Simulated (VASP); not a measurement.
# VWC2 (R-3m) in VASP: a series of runs

Runs on VWC2. Level: PBE+U. Tasks: single point.

Program: VASP 6.6.1. These are calculated values, not measurements. Logs are shortened: lines on timing, memory, paths and dates and some standing lists are left out, and cuts for length are marked.

### Step 1. The cell of the first run

It takes space group R-3m (No. 166, trigonal). Conventional cell: a = 3.034 Å, b = 3.034 Å, c = 14.802 Å, α = 90.00°, β = 90.00°, γ = 120.00°. W (site symmetry -3m) has 6 C at 2.17 Å within 2.9 Å. V (site symmetry -3m) has 6 C at 2.11 Å within 2.8 Å. C (site symmetry 3m) has 3 V at 2.11 Å and 3 W at 2.17 Å within 2.8 Å.

### Step 2. Single point, PBE+U, collinear spin, ferromagnetic start

INCAR

```
PREC     = Accurate       # precision mode
ENCUT    = 520            # plane-wave cutoff, eV
EDIFF    = 1E-6           # SCF threshold, eV
ISMEAR   = -1             # smearing method
SIGMA    = 0.05           # smearing width, eV
LREAL    = F              # projectors in reciprocal space
LASPH    = T              # aspherical terms in the spheres
NELM     = 150            # most SCF steps
ALGO     = Normal         # electronic algorithm
ISIF     = 2              # what is computed and relaxed
LWAVE    = F              # write WAVECAR
LCHARG   = T              # write CHGCAR
ISPIN    = 2              # spin polarisation
MAGMOM   = 0 2 0 0        # initial moments
LORBIT   = 11             # projections on sites
LMAXMIX  = 4              # l up to which the mixer works
LDAU     = T              # DFT+U
LDAUTYPE = 2            
LDAUL    = 2 2 -1         # shell
LDAUU    = 1 1 0          # U, eV
LDAUJ    = 0 0 0        
LDAUPRINT= 1            
GGA      = PE             # functional
LELF     = T              # ELF
LVHAR    = T            
NBANDS   = 30             # bands
```

KPOINTS

```
regular mesh
0
Gamma
  10 10 10
```

POSCAR

```
VWC2
1.0
    1.5170411163      0.8758640969      4.9338931930
   -1.5170411163      0.8758640969      4.9338931930
    0.0000000000     -1.7517281937      4.9338931930
W V C
1 1 2
Direct
    0.0000000000      0.0000000000      0.0000000000
    0.5000000000      0.5000000000      0.5000000000
    0.2464940000      0.2464940000      0.2464940000
    0.7535060000      0.7535060000      0.7535060000
```

Potentials or basis: VASP PAW PBE potentials, release 64 (W_sv, V_sv, C).

The run is started by

```
$ cat potpaw_PBE.64/W_sv/POTCAR potpaw_PBE.64/V_sv/POTCAR potpaw_PBE.64/C/POTCAR > POTCAR
$ mpirun -np 1 vasp_std > vasp.out
```

OUTCAR:

```text
PREC = Accurate
   ENCUT = 520
   EDIFF = 1E-6
   ISMEAR = -1
   LREAL = F
   LASPH = T
   NELM = 150
   ISIF = 2
   ISPIN = 2
   LORBIT = 11
   GGA = PE

 ion  position               nearest neighbor table
   1  0.000  0.000  0.000-   4 2.17   3 2.17   4 2.17   4 2.17   3 2.17   3 2.17   2 3.03   2 3.03
                             2 3.03   2 3.03   2 3.03   2 3.03
   2  0.500  0.500  0.500-   3 2.11   4 2.11   3 2.11   3 2.11   4 2.11   4 2.11   1 3.03   1 3.03
                             1 3.03   1 3.03   1 3.03   1 3.03
   3  0.246  0.246  0.246-   2 2.11   2 2.11   2 2.11   1 2.17   1 2.17   1 2.17
   4  0.754  0.754  0.754-   2 2.11   2 2.11   2 2.11   1 2.17   1 2.17   1 2.17

  LATTYP: Found a trigonal (rhomboedric) cell.
 ALAT       =     5.2356330758
 COS(alpha) =     0.8320862373

  Lattice vectors:

 A1 = (   1.5170411163,   0.8758640969,   4.9338931930)
 A2 = (  -1.5170411163,   0.8758640969,   4.9338931930)
 A3 = (   0.0000000000,  -1.7517281937,   4.9338931930)

Analysis of symmetry for initial positions (statically):
=====================================================================
 Subroutine PRICEL returns:
 Original cell was already a primitive cell.

 Routine SETGRP: Setting up the symmetry group for a
 trigonal (rhombohedral) supercell.

 Subroutine GETGRP returns: Found 12 space group operations
 (whereof 12 operations were pure point group operations)
 out of a pool of 12 trial point group operations.

The static configuration has the point symmetry D_3d.

Analysis of symmetry for dynamics (positions and initial velocities):
=====================================================================
 Subroutine PRICEL returns:
 Original cell was already a primitive cell.

 Routine SETGRP: Setting up the symmetry group for a
 trigonal (rhombohedral) supercell.

 Subroutine GETGRP returns: Found 12 space group operations
 (whereof 12 operations were pure point group operations)
 out of a pool of 12 trial point group operations.

The dynamic configuration has the point symmetry D_3d.

Analysis of structural, dynamic, and magnetic symmetry:
=====================================================================
 Subroutine PRICEL returns:
 Original cell was already a primitive cell.

 Routine SETGRP: Setting up the symmetry group for a
 trigonal (rhombohedral) supercell.

 Subroutine GETGRP returns: Found 12 space group operations
 (whereof 12 operations were pure point group operations)
 out of a pool of 12 trial point group operations.

The overall configuration has the point symmetry D_3d.

 Subroutine INISYM returns: Found 12 space group operations
 (whereof 12 operations are pure point group operations),
 and found     1 'primitive' translations

----------------------------------------------------------------------------------------

                                     Primitive cell

  volume of cell :      39.3346

  direct lattice vectors                    reciprocal lattice vectors
     1.517041116  0.875864097  4.933893193     0.329588957  0.190288273  0.067559901
[... 145 lines left out ...]
  0.3373 -0.0000  0.0000  0.0143  0.0000
 -0.0000  0.3560  0.0000 -0.0000  0.0143
  0.0000  0.0000  0.3256 -0.0000 -0.0000
  0.0143 -0.0000 -0.0000  0.3560  0.0000
  0.0000  0.0143 -0.0000  0.0000  0.3373

 occupancies and eigenvectors

  o =  0.3256  v =  0.0000  0.0000  0.0000  0.0000  0.0000  0.0000  0.0000 -1.0000 -0.0000 -0.0000      0.0000  0.0000  0.0000  0.0000  0.0000  0.0000  0.0000  0.0000  0.0000  0.0000
  o =  0.3256  v =  0.0000  0.0000 -1.0000  0.0000 -0.0000  0.0000  0.0000  0.0000  0.0000  0.0000      0.0000  0.0000  0.0000  0.0000  0.0000  0.0000  0.0000  0.0000  0.0000  0.0000
  o =  0.3295  v =  0.0000  0.0000  0.0000  0.0000  0.0000  0.8793  0.0000  0.0000 -0.4762 -0.0000      0.0000  0.0000  0.0000  0.0000  0.0000  0.0000  0.0000  0.0000  0.0000  0.0000
  o =  0.3295  v =  0.0000  0.0000  0.0000  0.0000  0.0000 -0.0000  0.4762  0.0000  0.0000 -0.8793      0.0000  0.0000  0.0000  0.0000  0.0000  0.0000  0.0000  0.0000  0.0000  0.0000
  o =  0.3296  v = -0.8763  0.0000  0.0000  0.4818  0.0000  0.0000  0.0000  0.0000  0.0000  0.0000      0.0000  0.0000  0.0000  0.0000  0.0000  0.0000  0.0000  0.0000  0.0000  0.0000
  o =  0.3296  v =  0.0000  0.4818  0.0000  0.0000 -0.8763  0.0000  0.0000  0.0000  0.0000  0.0000      0.0000  0.0000  0.0000  0.0000  0.0000  0.0000  0.0000  0.0000  0.0000  0.0000
  o =  0.3638  v =  0.0000  0.0000  0.0000  0.0000  0.0000 -0.0000  0.8793  0.0000 -0.0000  0.4762      0.0000  0.0000  0.0000  0.0000  0.0000  0.0000  0.0000  0.0000  0.0000  0.0000
  o =  0.3638  v =  0.0000  0.0000  0.0000  0.0000  0.0000 -0.4762 -0.0000 -0.0000 -0.8793 -0.0000      0.0000  0.0000  0.0000  0.0000  0.0000  0.0000  0.0000  0.0000  0.0000  0.0000
  o =  0.3638  v =  0.0000  0.8763  0.0000 -0.0000  0.4818  0.0000  0.0000  0.0000  0.0000  0.0000      0.0000  0.0000  0.0000  0.0000  0.0000  0.0000  0.0000  0.0000  0.0000  0.0000
  o =  0.3638  v =  0.4818  0.0000  0.0000  0.8763  0.0000  0.0000  0.0000  0.0000  0.0000  0.0000      0.0000  0.0000  0.0000  0.0000  0.0000  0.0000  0.0000  0.0000  0.0000  0.0000

atom =   2  type =  2  l = 2

 onsite density matrix

spin component  1

  0.3168  0.0000 -0.0000  0.0274 -0.0000
  0.0000  0.3213  0.0000 -0.0000  0.0274
 -0.0000  0.0000  0.3022 -0.0000 -0.0000
  0.0274 -0.0000 -0.0000  0.3213 -0.0000
 -0.0000  0.0274 -0.0000 -0.0000  0.3168

spin component  2

  0.3150  0.0000 -0.0000  0.0284 -0.0000
  0.0000  0.3198  0.0000 -0.0000  0.0284
 -0.0000  0.0000  0.2985 -0.0000 -0.0000
  0.0284 -0.0000 -0.0000  0.3198  0.0000
 -0.0000  0.0284 -0.0000  0.0000  0.3150

 occupancies and eigenvectors

  o =  0.2889  v =  0.0000  0.0000  0.0000  0.0000  0.0000 -0.7365  0.0000 -0.0000  0.6765 -0.0000      0.0000  0.0000  0.0000  0.0000  0.0000  0.0000  0.0000  0.0000  0.0000  0.0000
  o =  0.2889  v =  0.0000  0.0000  0.0000  0.0000  0.0000  0.0000 -0.6765  0.0000  0.0000  0.7365      0.0000  0.0000  0.0000  0.0000  0.0000  0.0000  0.0000  0.0000  0.0000  0.0000
  o =  0.2915  v = -0.7351  0.0000 -0.0000  0.6780 -0.0000  0.0000  0.0000  0.0000  0.0000  0.0000      0.0000  0.0000  0.0000  0.0000  0.0000  0.0000  0.0000  0.0000  0.0000  0.0000
  o =  0.2915  v =  0.0000  0.6780 -0.0000 -0.0000 -0.7351  0.0000  0.0000  0.0000  0.0000  0.0000      0.0000  0.0000  0.0000  0.0000  0.0000  0.0000  0.0000  0.0000  0.0000  0.0000
  o =  0.2985  v =  0.0000  0.0000  0.0000  0.0000  0.0000  0.0000  0.0000  1.0000  0.0000 -0.0000      0.0000  0.0000  0.0000  0.0000  0.0000  0.0000  0.0000  0.0000  0.0000  0.0000
  o =  0.3022  v =  0.0000 -0.0000 -1.0000 -0.0000  0.0000  0.0000  0.0000  0.0000  0.0000  0.0000      0.0000  0.0000  0.0000  0.0000  0.0000  0.0000  0.0000  0.0000  0.0000  0.0000
  o =  0.3459  v =  0.0000  0.0000  0.0000  0.0000  0.0000  0.0000 -0.7365 -0.0000 -0.0000 -0.6765      0.0000  0.0000  0.0000  0.0000  0.0000  0.0000  0.0000  0.0000  0.0000  0.0000
  o =  0.3459  v =  0.0000  0.0000  0.0000  0.0000  0.0000 -0.6765  0.0000  0.0000 -0.7365  0.0000      0.0000  0.0000  0.0000  0.0000  0.0000  0.0000  0.0000  0.0000  0.0000  0.0000
  o =  0.3466  v = -0.0000 -0.7351 -0.0000 -0.0000 -0.6780  0.0000  0.0000  0.0000  0.0000  0.0000      0.0000  0.0000  0.0000  0.0000  0.0000  0.0000  0.0000  0.0000  0.0000  0.0000
  o =  0.3466  v = -0.6780  0.0000  0.0000 -0.7351  0.0000  0.0000  0.0000  0.0000  0.0000  0.0000      0.0000  0.0000  0.0000  0.0000  0.0000  0.0000  0.0000  0.0000  0.0000  0.0000

 number of electron      35.0000005 magnetization       0.0107154

 Free energy of the ion-electron system (eV)
  ---------------------------------------------------
  ext. energy  EPLUGINS =         0.00000000
  ---------------------------------------------------
  free energy    TOTEN  =       -38.60440040 eV

  energy without entropy =      -38.58352301  energy(sigma->0) =      -38.59396171

 E-fermi :  11.7674     XC(G=0): -13.5553

 val. band max:       11.7651378654   @ k =  -0.3000   0.4000   0.3000
 cond. band min:      11.7782536563   @ k =   0.1000   0.1000   0.1000
 fundamental gap:      0.0131157909
 Fermi energy:        11.7673712852

 spin component 1

 k-point     1 :       0.0000    0.0000    0.0000
  band No.  band energies     occupation
      1     -63.5622      1.00000
      2     -53.5727      1.00000
      3     -27.9589      1.00000
      4     -27.5788      1.00000
      5     -27.5788      1.00000
      6     -27.3617      1.00000
[... 1529 lines left out ...]
     28      22.2536      0.00000
     29      24.5231      0.00000

 [... further k-points ...]

 [bands above 29 left out]

------------------------ aborting loop because EDIFF is reached ----------------------------------------

  FORCE on cell =-STRESS in cart. coord.  units (eV):
  Direction    XX          YY          ZZ          XY          YZ          ZX
  --------------------------------------------------------------------------------------
  -------------------------------------------------------------------------------------
  Total        0.1997253      0.1997253      0.0934503      0.0000000      0.0000000      0.0000000
  in kB        8.1352071      8.1352071      3.8064145      0.0000000      0.0000000      0.0000000
  external PRESSURE =       6.6922762 kB  Pullay stress =       0.0000000 kB

 VOLUME and BASIS-vectors are now :
 -----------------------------------------------------------------------------
  energy-cutoff  :      520.00
  volume of cell :       39.33
      direct lattice vectors                 reciprocal lattice vectors
     1.517041116  0.875864097  4.933893193     0.329588957  0.190288273  0.067559901
    -1.517041116  0.875864097  4.933893193    -0.329588957  0.190288273  0.067559901
     0.000000000 -1.751728194  4.933893193     0.000000000 -0.380576547  0.067559901

 POSITION                                       TOTAL-FORCE (eV/Angst)
 -----------------------------------------------------------------------------------
      0.00000      0.00000      0.00000        -0.000000      0.000000      0.000000
      0.00000      0.00000      7.40084         0.000000      0.000000      0.000000
      0.00000      0.00000      3.64853        -0.000000      0.000000      0.085063
      0.00000      0.00000     11.15315        -0.000000     -0.000000     -0.085063
 -----------------------------------------------------------------------------------
    total drift:                               -0.000000     -0.000000      0.000000

  FREE ENERGIE OF THE ION-ELECTRON SYSTEM (eV)
  ---------------------------------------------------
  free  energy   TOTEN  =       -38.6044004004 eV

  energy  without entropy=      -38.5835230122  energy(sigma->0) =      -38.59396171

 total charge

# of ion       s       p       d       tot
------------------------------------------
    1        2.326   6.397   3.366  12.089
    2        2.245   6.291   3.110  11.646
    3        0.875   1.559   0.000   2.435
    4        0.875   1.559   0.000   2.435
--------------------------------------------------
tot          6.321  15.807   6.476  28.604

 magnetization (x)

# of ion       s       p       d       tot
------------------------------------------
    1       -0.000  -0.000   0.000   0.000
    2        0.000   0.000   0.010   0.010
    3       -0.000  -0.000   0.000  -0.000
    4       -0.000  -0.000   0.000  -0.000
--------------------------------------------------
tot         -0.000  -0.001   0.010   0.009
```

It took 15 min on 1 thread of Intel Xeon 6975P-C (Granite Rapids), shared host; peak memory 0.45 GiB.

Results:

```
Free energy                                           : -38.6044 eV
Pressure                                              : 0.7 GPa
Largest force                                         : 0.085 eV/Å
Net moment                                            : 0.01 μB per cell
Valence electrons inside the program's atomic spheres : W 12.09; V 11.65; C 2.44
```

Forces in eV/Å, atoms in the order of the input:
```
W    0.000  0.000  0.000
V    0.000  0.000  0.000
C    0.000  0.000  0.085
C    0.000  0.000 -0.085
```

Stress tensor (GPa, compression positive):
```
0.81 0.00 0.00
0.00 0.81 0.00
0.00 0.00 0.38
```

Levels at points of the mesh, in eV from the Fermi level:
Spin up:
| k point | band 14 | band 15 | band 16 | band 17 | band 18 | band 19 | band 20 | band 21 | band 22 | band 23 |
| --- | --- | --- | --- | --- | --- | --- | --- | --- | --- | --- |
| (0.00, 0.00, 0.00) | -1.81 | -1.81 | -1.74 | -0.47 | -0.47 | -0.14 | -0.14 | -0.09 | 1.09 | 1.09 |
| (0.50, 0.00, 0.00) | -4.69 | -4.57 | -3.74 | -0.87 | -0.57 | 0.89 | 1.50 | 2.15 | 3.04 | 3.61 |
| (0.50, 0.50, 0.00) | -5.32 | -4.41 | -1.88 | -1.84 | 0.66 | 0.90 | 0.99 | 1.64 | 2.33 | 2.98 |
| (0.50, 0.50, 0.50) | -4.69 | -3.69 | -3.69 | -0.55 | -0.55 | -0.35 | -0.35 | 0.58 | 1.17 | 3.90 |
Spin down:
| k point | band 15 | band 16 | band 17 | band 18 | band 19 | band 20 | band 21 | band 22 |
| --- | --- | --- | --- | --- | --- | --- | --- | --- |
| (0.00, 0.00, 0.00) | -1.81 | -1.73 | -0.47 | -0.47 | -0.14 | -0.14 | -0.09 | 1.10 |
| (0.50, 0.00, 0.00) | -4.57 | -3.74 | -0.87 | -0.56 | 0.91 | 1.52 | 2.15 | 3.04 |
| (0.50, 0.50, 0.00) | -4.41 | -1.88 | -1.84 | 0.67 | 0.91 | 1.00 | 1.65 | 2.33 |
| (0.50, 0.50, 0.50) | -3.68 | -3.68 | -0.55 | -0.55 | -0.34 | -0.34 | 0.60 | 1.17 |

Eigenvalues of the final occupation matrices:
| site | spin | trace | eigenvalues |
| --- | --- | --- | --- |
| site 1 d | 1 | 1.71 | 0.33 0.33 0.33 0.36 0.36 |
| site 1 d | 2 | 1.71 | 0.33 0.33 0.33 0.36 0.36 |
| site 2 d | 1 | 1.58 | 0.29 0.29 0.30 0.35 0.35 |
| site 2 d | 2 | 1.57 | 0.29 0.29 0.30 0.35 0.35 |

Caveat: the moments typed at the start vanished in this run; spin-orbit coupling is left out, which moves the levels of the heavy elements; the U is typed as a test and isn't derived for this compound. The state reached can hang on the start; a lower one may exist.

### Step 3. Single point, PBE+U, collinear spin, ferromagnetic start

INCAR

```
PREC = Accurate ; ENCUT = 520
EDIFF = 1E-6 ; ISMEAR = -1
SIGMA = 0.05 ; LREAL = False
LASPH = True ; NELM = 150
ALGO = Normal ; ISIF = 2
LWAVE = False ; LCHARG = False
ISPIN = 2 ; MAGMOM = 0 2 0 0
LORBIT = 11 ; LMAXMIX = 4
LDAU = True ; LDAUTYPE = 2
LDAUL = 2 2 -1 ; LDAUU = 2 2 0
LDAUJ = 0 0 0 ; LDAUPRINT = 1
GGA = PE ; NBANDS = 30
```

KPOINTS

```
Automatic mesh
0
Gamma
  10 10 10
```

POSCAR is that of step 2.

Potentials or basis: VASP PAW PBE potentials, release 64 (W_sv, V_sv, C).

The run is started by

```
$ cat potpaw_PBE.64/W_sv/POTCAR potpaw_PBE.64/V_sv/POTCAR potpaw_PBE.64/C/POTCAR > POTCAR
$ mpirun -np 1 vasp_std > vasp.out
```

Wall time 19 min (1 thread of Intel Xeon 6975P-C (Granite Rapids), shared host); peak memory 0.45 GiB.

It converged, with:

| Quantity | Value |
| --- | --- |
| Free energy | -36.4100 eV |
| Pressure | 2.8 GPa |
| Largest force | 0.086 eV/Å |
| Net moment | 0.00 μB per cell |
| Valence electrons inside the program's atomic spheres | W 12.07; V 11.63; C 2.44 |

Forces in eV/Å, atoms in the order of the input:
```
W    0.000  0.000  0.000
V    0.000  0.000  0.000
C    0.000  0.000  0.086
C    0.000  0.000 -0.086
```

Stress tensor (GPa, compression positive):
```
2.94 0.00 0.00
0.00 2.94 0.00
0.00 0.00 2.53
```

Levels at points of the mesh, in eV from the Fermi level:
Spin up:
| k point | band 15 | band 16 | band 17 | band 18 | band 19 | band 20 | band 21 | band 22 |
| --- | --- | --- | --- | --- | --- | --- | --- | --- |
| (0.00, 0.00, 0.00) | -1.79 | -1.72 | -0.49 | -0.49 | -0.20 | -0.20 | -0.15 | 1.11 |
| (0.50, 0.00, 0.00) | -4.62 | -3.78 | -0.88 | -0.57 | 0.91 | 1.51 | 2.18 | 3.05 |
| (0.50, 0.50, 0.00) | -4.41 | -1.95 | -1.90 | 0.65 | 0.92 | 1.01 | 1.67 | 2.36 |
| (0.50, 0.50, 0.50) | -3.72 | -3.72 | -0.54 | -0.54 | -0.32 | -0.32 | 0.57 | 1.14 |
Spin down:
| k point | band 16 | band 17 | band 18 | band 19 | band 20 | band 21 |
| --- | --- | --- | --- | --- | --- | --- |
| (0.00, 0.00, 0.00) | -1.73 | -0.49 | -0.49 | -0.20 | -0.20 | -0.15 |
| (0.50, 0.00, 0.00) | -3.78 | -0.88 | -0.58 | 0.91 | 1.51 | 2.18 |
| (0.50, 0.50, 0.00) | -1.95 | -1.90 | 0.65 | 0.91 | 1.01 | 1.66 |
| (0.50, 0.50, 0.50) | -3.72 | -0.54 | -0.54 | -0.33 | -0.33 | 0.56 |

Eigenvalues of the final occupation matrices:
```tsv
site	spin	trace	eigenvalues
site 1 d	1	1.70	0.32 0.33 0.33 0.36 0.36
site 1 d	2	1.70	0.32 0.33 0.33 0.36 0.36
site 2 d	1	1.56	0.28 0.28 0.30 0.35 0.35
site 2 d	2	1.56	0.29 0.29 0.30 0.35 0.35
```

Caveat: the moments typed at the start vanished in this run; spin-orbit coupling is left out, which moves the levels of the heavy elements; the U is typed as a test and isn't derived for this compound. The state reached can hang on the start; a lower one may exist.
